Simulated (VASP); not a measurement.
# CdH2 (Fm-3m) in VASP: settings compared

Aim: see how the results for CdH2 move with the level of theory and the settings. Levels: PBEsol, PBE-based global hybrid with 50 % exact exchange. Tasks: single point.

Everything below comes from runs of VASP 6.6.1. Logs are shortened: lines on timing, memory, paths and dates and some standing lists are left out, and cuts for length are marked.

## (1) The cell of the first run

The structure is cubic, space group Fm-3m (No. 225). Conventional cell: a = 5.054 Å, b = 5.054 Å, c = 5.054 Å, α = 90.00°, β = 90.00°, γ = 90.00°. Within 2.9 Å of Cd (site symmetry m-3m) lie 8 H at 2.19 Å. Within 2.9 Å of H (site symmetry -43m) lie 4 Cd at 2.19 Å and 6 H at 2.53 Å.

## (2) Single point, PBEsol, collinear spin

INCAR

```
SYSTEM = CdH2
PREC     = Accurate       ! precision mode
ENCUT    = 500            ! plane-wave cutoff, eV
EDIFF    = 1E-6           ! SCF threshold, eV
ISMEAR   = -1             ! smearing method
SIGMA    = 0.02           ! smearing width, eV
LREAL    = .FALSE.        ! projectors in reciprocal space
LASPH    = .TRUE.         ! aspherical terms in the spheres
NELM     = 200            ! most SCF steps
ALGO     = Normal         ! electronic algorithm
ISIF     = 2              ! what is computed and relaxed
LWAVE    = .FALSE.        ! write WAVECAR
LCHARG   = .FALSE.        ! write CHGCAR
ISPIN    = 2              ! spin polarisation
MAGMOM   = 0.01 0.04 0.04 ! initial moments
LORBIT   = 11             ! projections on sites
GGA      = PS             ! functional
NBANDS   = 18             ! bands
GGA_COMPAT= .FALSE.
```

KPOINTS

```
regular mesh
0
G
  6 6 6
  0 0 0
```

POSCAR

```
CdH2
1.0
    0.0000000000      2.5271675656      2.5271675656
    2.5271675656      0.0000000000      2.5271675656
    2.5271675656      2.5271675656      0.0000000000
Cd H
1 2
Direct
    0.0000000000      0.0000000000      0.0000000000
    0.2500000000      0.2500000000      0.2500000000
    0.7500000000      0.7500000000      0.7500000000
```

Potentials or basis: VASP PAW PBE potentials, release 64 (Cd, H).

The run is started by

```console
cat potpaw_PBE.64/Cd/POTCAR potpaw_PBE.64/H/POTCAR > POTCAR
mpirun -np 1 vasp_std > vasp.out
```

OUTCAR:

```text
SYSTEM = CdH2
   PREC = Accurate
   ENCUT = 500
   EDIFF = 1E-6
   ISMEAR = -1
   LREAL = .FALSE.
   LASPH = .TRUE.
   NELM = 200
   ISIF = 2
   ISPIN = 2
   LORBIT = 11
   GGA = PS

 ion  position               nearest neighbor table
   1  0.000  0.000  0.000-   3 2.19   3 2.19   3 2.19   2 2.19   3 2.19   2 2.19   2 2.19   2 2.19

   2  0.250  0.250  0.250-   1 2.19   1 2.19   1 2.19   1 2.19
   3  0.750  0.750  0.750-   1 2.19   1 2.19   1 2.19   1 2.19

  LATTYP: Found a face centered cubic cell.
 ALAT       =     5.0543351312

  Lattice vectors:

 A1 = (   0.0000000000,   2.5271675656,   2.5271675656)
 A2 = (   2.5271675656,   0.0000000000,   2.5271675656)
 A3 = (   2.5271675656,   2.5271675656,   0.0000000000)

Analysis of symmetry for initial positions (statically):
=====================================================================
 Subroutine PRICEL returns:
 Original cell was already a primitive cell.

 Routine SETGRP: Setting up the symmetry group for a
 face centered cubic supercell.

 Subroutine GETGRP returns: Found 48 space group operations
 (whereof 48 operations were pure point group operations)
 out of a pool of 48 trial point group operations.

The static configuration has the point symmetry O_h .

Analysis of symmetry for dynamics (positions and initial velocities):
=====================================================================
 Subroutine PRICEL returns:
 Original cell was already a primitive cell.

 Routine SETGRP: Setting up the symmetry group for a
 face centered cubic supercell.

 Subroutine GETGRP returns: Found 48 space group operations
 (whereof 48 operations were pure point group operations)
 out of a pool of 48 trial point group operations.

The dynamic configuration has the point symmetry O_h .

Analysis of structural, dynamic, and magnetic symmetry:
=====================================================================
 Subroutine PRICEL returns:
 Original cell was already a primitive cell.

 Routine SETGRP: Setting up the symmetry group for a
 face centered cubic supercell.

 Subroutine GETGRP returns: Found 48 space group operations
 (whereof 48 operations were pure point group operations)
 out of a pool of 48 trial point group operations.

The overall configuration has the point symmetry O_h .

 Subroutine INISYM returns: Found 48 space group operations
 (whereof 48 operations are pure point group operations),
 and found     1 'primitive' translations

----------------------------------------------------------------------------------------

                                     Primitive cell

  volume of cell :      32.2799

  direct lattice vectors                    reciprocal lattice vectors
     0.000000000  2.527167566  2.527167566    -0.197849959  0.197849959  0.197849959
     2.527167566  0.000000000  2.527167566     0.197849959 -0.197849959  0.197849959
     2.527167566  2.527167566  0.000000000     0.197849959  0.197849959 -0.197849959

  length of vectors
     3.573954646  3.573954646  3.573954646     0.342686182  0.342686182  0.342686182

  position of ions in fractional coordinates (direct lattice)
     0.000000000  0.000000000  0.000000000
     0.250000000  0.250000000  0.250000000
     0.750000000  0.750000000  0.750000000

  ion indices of the primitive-cell ions
   primitive index   ion index
                 1           1
                 2           2
                 3           3

----------------------------------------------------------------------------------------

 KPOINTS: regular mesh

Automatic generation of k-mesh.
 Grid dimensions read from file:
 generate k-points for:    6    6    6

 Generating k-lattice:

  Cartesian coordinates                     Fractional coordinates (reciprocal lattice)
    -0.032974993  0.032974993  0.032974993     0.166666667  0.000000000  0.000000000
     0.032974993 -0.032974993  0.032974993     0.000000000  0.166666667  0.000000000
     0.032974993  0.032974993 -0.032974993     0.000000000  0.000000000  0.166666667

  Length of vectors
     0.057114364  0.057114364  0.057114364

  Shift w.r.t. Gamma in fractional coordinates (k-lattice)
     0.000000000  0.000000000  0.000000000

 Subroutine IBZKPT returns following result:
 ===========================================

 Found     16 irreducible k-points:

 Following reciprocal coordinates:
            Coordinates               Weight
  0.000000  0.000000  0.000000      1.000000
  0.166667  0.000000  0.000000      8.000000
  0.333333  0.000000  0.000000      8.000000
  0.500000  0.000000  0.000000      4.000000
  0.166667  0.166667  0.000000      6.000000
  0.333333  0.166667  0.000000     24.000000
[... 8 lines left out ...]
 -0.333333  0.333333  0.166667     24.000000
 -0.333333  0.500000  0.166667     12.000000
   k-points           NKPTS =     16   k-points in BZ     NKDIM =     16   number of bands    NBANDS=     18
   number of dos      NEDOS =    301   number of ions     NIONS =      3
   total plane-waves  NPLWV =  21952
   dimension x,y,z NGX =    28 NGY =   28 NGZ =   28
   dimension x,y,z NGXF=    56 NGYF=   56 NGZF=   56
   ions per type =               1   2
   NGX,Y,Z   is equivalent  to a cutoff of  13.02, 13.02, 13.02 a.u.
   NGXF,Y,Z  is equivalent  to a cutoff of  26.05, 26.05, 26.05 a.u.
 SYSTEM =  CdH2
   PREC   = accura    normal or accurate (medium, high low for compatibility)
   ISTART =      0    job   : 0-new  1-cont  2-samecut
   ICHARG =      2    charge: 1-file 2-atom 10-const
   ISPIN  =      2    spin polarized calculation?
   LNONCOLLINEAR =      F non collinear calculations
   LSORBIT =      F    spin-orbit coupling
   LASPH  =      T    aspherical Exc in radial PAW
   ENCUT  =  500.0 eV  36.75 Ry    6.06 a.u.   6.52  6.52  6.52*2*pi/ulx,y,z
   NELM   =    200;   NELMIN=  2; NELMDL= -5     # of ELM steps
   EDIFF  = 0.1E-05   stopping-criterion for ELM
   LREAL  =      F    real-space projection
   EDIFFG = 0.1E-04   stopping-criterion for IOM
   NSW    =      0    number of steps for IOM
   IBRION =     -1    ionic relax: 0-MD 1-quasi-New 2-CG
   NFREE  =      0    steps in history (QN), initial steepest desc. (CG)
   ISIF   =      2    stress and relaxation
   ISYM   =      2    0-nonsym 1-usesym 2-fastsym
   POTIM  = 0.5000    time-step for ionic-motion
   TEBEG  =    0.0;   TEEND  =   0.0 temperature during run
   PSTRESS=    0.0 pullay stress
   NELECT =      14.0000    total number of electrons
   NUPDOWN=      -1.0000    fix difference up-down
   EMIN   =  10.00;   EMAX   =-10.00  energy-range for DOS
   EFERMI =   0.00;   METHOD = LEGACY
   ISMEAR =    -1;   SIGMA  =   0.02  broadening in eV -4-tet -1-fermi 0-gaus
   EFERMI_NEDOS =   21; number of points for ismear=-14 and -15
   IALGO  =     38    algorithm
   IMIX   =      4    mixing-type and parameters
     AMIX     =   0.40;   BMIX     =  1.00
     AMIX_MAG =   1.60;   BMIX_MAG =  1.00
  volume/ion in A,a.u.               =      10.76        72.61
  Fermi-wavevector in a.u.,A,eV,Ry     =   1.239196  2.341742 20.893211  1.535608
  Thomas-Fermi vector in A             =   2.373690
   LORBIT       =     11    0 simple, 1 ext, 2 COOP (PROOUT), +10 PAW based schemes
   GGA     = PS    functional components
   LHFCALC =     F    Hartree Fock is set to
   AEXX    =    0.0000 exact exchange contribution
   IVDW    =     0    specifies the selected vdW correction
   LEPSILON=     F    determine dielectric tensor
   LRPA    =     F    only Hartree local field effects (RPA)
 spin polarized calculation
  energy-cutoff  :      500.00
  volume of cell :       32.28
 maximum number of plane-waves:       869
 NGX is ok and might be reduce to    28

 number of electron      13.9999998 magnetization       0.0715641

 Free energy of the ion-electron system (eV)
  ---------------------------------------------------
  ext. energy  EPLUGINS =         0.00000000
  ---------------------------------------------------
  free energy    TOTEN  =        -6.19254174 eV

  energy without entropy =       -6.19093925  energy(sigma->0) =       -6.19174050

 E-fermi :   1.7081     XC(G=0): -10.2752

 val. band max:        1.6904887632   @ k =   0.3333   0.3333   0.0000
 cond. band min:       1.7417727082   @ k =  -0.3333   0.3333   0.0000
 fundamental gap:      0.0512839449
 Fermi energy:         1.7081425960

 spin component 1

 k-point     1 :       0.0000    0.0000    0.0000
  band No.  band energies     occupation
      1      -8.2520      1.00000
      2      -7.2634      1.00000
      3      -7.2634      1.00000
      4      -7.2634      1.00000
      5      -6.9834      1.00000
      6      -6.9834      1.00000
[... 10 lines left out ...]
     17      17.1420      0.00000
     18      17.1420      0.00000

 k-point     2 :       0.1667    0.0000    0.0000
  band No.  band energies     occupation
      1      -7.8520      1.00000
      2      -7.2793      1.00000
      3      -7.2159      1.00000
      4      -7.2159      1.00000
      5      -6.9841      1.00000
      6      -6.9841      1.00000
[... 10 lines left out ...]
     17      19.6669      0.00000
     18      20.3079      0.00000
[... 274 lines left out ...]
 k-point    16 :      -0.3333    0.5000    0.1667
  band No.  band energies     occupation
      1      -7.8133      1.00000
      2      -7.3006      1.00000
      3      -7.2611      1.00000
      4      -6.9026      1.00000
      5      -6.8046      1.00000
      6      -2.7727      1.00000
[... 10 lines left out ...]
     17      25.4143      0.00000
     18      25.6489      0.00000
 Fermi energy:         1.7081425960

 spin component 2

 k-point     1 :       0.0000    0.0000    0.0000
  band No.  band energies     occupation
      1      -8.1959      1.00000
      2      -7.2565      1.00000
      3      -7.2565      1.00000
      4      -7.2565      1.00000
      5      -6.9815      1.00000
      6      -6.9815      1.00000
[... 10 lines left out ...]
     17      17.1741      0.00000
     18      17.1741      0.00000

 k-point     2 :       0.1667    0.0000    0.0000
  band No.  band energies     occupation
      1      -7.8020      1.00000
      2      -7.2617      1.00000
      3      -7.2093      1.00000
      4      -7.2093      1.00000
      5      -6.9820      1.00000
      6      -6.9820      1.00000
[... 10 lines left out ...]
     17      19.7188      0.00000
     18      20.3089      0.00000
[... 274 lines left out ...]
 k-point    16 :      -0.3333    0.5000    0.1667
  band No.  band energies     occupation
      1      -7.7931      1.00000
      2      -7.2988      1.00000
      3      -7.2455      1.00000
      4      -6.9006      1.00000
      5      -6.7980      1.00000
      6      -2.6847      1.00000
[... 10 lines left out ...]
     17      25.4184      0.00000
     18      25.7187      0.00000

------------------------ aborting loop because EDIFF is reached ----------------------------------------

  FORCE on cell =-STRESS in cart. coord.  units (eV):
  Direction    XX          YY          ZZ          XY          YZ          ZX
  --------------------------------------------------------------------------------------
  -------------------------------------------------------------------------------------
  Total       -0.2922355     -0.2922355     -0.2922355      0.0000000     -0.0000000     -0.0000000
  in kB      -14.5047884    -14.5047884    -14.5047884      0.0000000     -0.0000000     -0.0000000
  external PRESSURE =     -14.5047884 kB  Pullay stress =       0.0000000 kB

 VOLUME and BASIS-vectors are now :
 -----------------------------------------------------------------------------
  energy-cutoff  :      500.00
  volume of cell :       32.28
      direct lattice vectors                 reciprocal lattice vectors
     0.000000000  2.527167566  2.527167566    -0.197849959  0.197849959  0.197849959
     2.527167566  0.000000000  2.527167566     0.197849959 -0.197849959  0.197849959
     2.527167566  2.527167566  0.000000000     0.197849959  0.197849959 -0.197849959

 POSITION                                       TOTAL-FORCE (eV/Angst)
 -----------------------------------------------------------------------------------
      0.00000      0.00000      0.00000         0.000000      0.000000      0.000000
      1.26358      1.26358      1.26358        -0.000000     -0.000000     -0.000000
      3.79075      3.79075      3.79075         0.000000      0.000000      0.000000
 -----------------------------------------------------------------------------------
    total drift:                               -0.000000     -0.000000      0.000000

  FREE ENERGIE OF THE ION-ELECTRON SYSTEM (eV)
  ---------------------------------------------------
  free  energy   TOTEN  =        -6.1925417406 eV

  energy  without entropy=       -6.1909392532  energy(sigma->0) =       -6.19174050

 total charge

# of ion       s       p       d       tot
------------------------------------------
    1        0.418   0.268   9.559  10.244
    2        0.480   0.008   0.000   0.488
    3        0.480   0.008   0.000   0.488
--------------------------------------------------
tot          1.377   0.284   9.559  11.219

 magnetization (x)

# of ion       s       p       d       tot
------------------------------------------
    1       -0.002  -0.001   0.008   0.005
    2        0.018   0.000   0.000   0.018
    3        0.018   0.000   0.000   0.018
--------------------------------------------------
tot          0.035  -0.001   0.008   0.042
```

It took 19 s on 1 thread of Intel Xeon (Emerald Rapids), shared host; peak memory 0.17 GiB.

Results:

- Free energy: -6.1925 eV
- Pressure: -1.5 GPa
- Net moment: 0.07 μB per cell
- Valence electrons inside the program's atomic spheres: Cd 10.24; H 0.49

Caveat: the structure was generated, so it needn't be the stable form of CdH2; the PAW data sets were made with another functional, which shifts forces and pressure a little.

## (3) Single point, PBE-based global hybrid with 50 % exact exchange

POSCAR is that of step 2.

INCAR.step1

```
SYSTEM = CdH2
PREC = Accurate
ENCUT = 400
EDIFF = 1E-5
ISMEAR = -1
SIGMA = 0.02
LREAL = .FALSE.
LASPH = .TRUE.
NELM = 120
ALGO = Normal
ISIF = 2
LWAVE = .TRUE.
LCHARG = .FALSE.
NBANDS = 14
GGA = PE
GGA_COMPAT = .FALSE.
```

INCAR.step2

```
SYSTEM = CdH2
PREC = Accurate
ENCUT = 400
EDIFF = 1E-6
ISMEAR = -1
SIGMA = 0.02
LREAL = .FALSE.
LASPH = .TRUE.
NELM = 120
ALGO = Normal
ISIF = 2
LWAVE = .FALSE.
LCHARG = .FALSE.
GGA = PE
LHFCALC = .TRUE.
AEXX = 0.5
PRECFOCK = Normal
NBANDS = 14
ISTART = 1
GGA_COMPAT = .FALSE.
```

KPOINTS

```
Automatic mesh
0
G
  4 4 4
  0 0 0
```

Potentials or basis: VASP PAW PBE potentials, release 64 (Cd, H).

The run is started by

```console
cat potpaw_PBE.64/Cd/POTCAR potpaw_PBE.64/H/POTCAR > POTCAR
cp INCAR.step1 INCAR
mpirun -np 1 vasp_std > vasp.out
cp INCAR.step2 INCAR
mpirun -np 1 vasp_std > vasp.out
```

Run time: 4.4 min. Hardware: 1 thread of Intel Xeon (Emerald Rapids), shared host; peak memory 0.14 GiB.

Results (log left out):

```yaml
Free_energy: -9.1976 eV
Pressure: -1.4 GPa
Band_gap_on_the_k_mesh: 1.93 eV (least direct gap 2.47 eV)
```

Levels at points of the mesh, in eV from the valence-band top:
| k point | band 3 | band 4 | band 5 | band 6 | band 7 | band 8 | band 9 | band 10 | band 11 | band 12 |
| --- | --- | --- | --- | --- | --- | --- | --- | --- | --- | --- |
| (0.00, 0.00, 0.00) | -12.13 | -11.94 | -11.80 | -11.80 | 0.00 | 14.21 | 14.21 | 14.21 | 14.64 | 15.46 |
| (0.50, 0.00, 0.00) | -12.06 | -11.68 | -11.68 | -6.59 | -5.70 | 8.98 | 9.15 | 11.48 | 11.48 | 14.74 |
| (0.50, 0.50, 0.00) | -11.70 | -11.70 | -11.62 | -6.78 | -0.54 | 1.93 | 6.96 | 6.96 | 10.96 | 18.93 |

Caveat: the k points lie up to 0.54 Å⁻¹ apart; the structure was generated, so it needn't be the stable form of CdH2; the PAW data sets were made with another functional, which shifts forces and pressure a little.

The gap in the log of VASP goes by the Fermi energy; the results here count the filled bands.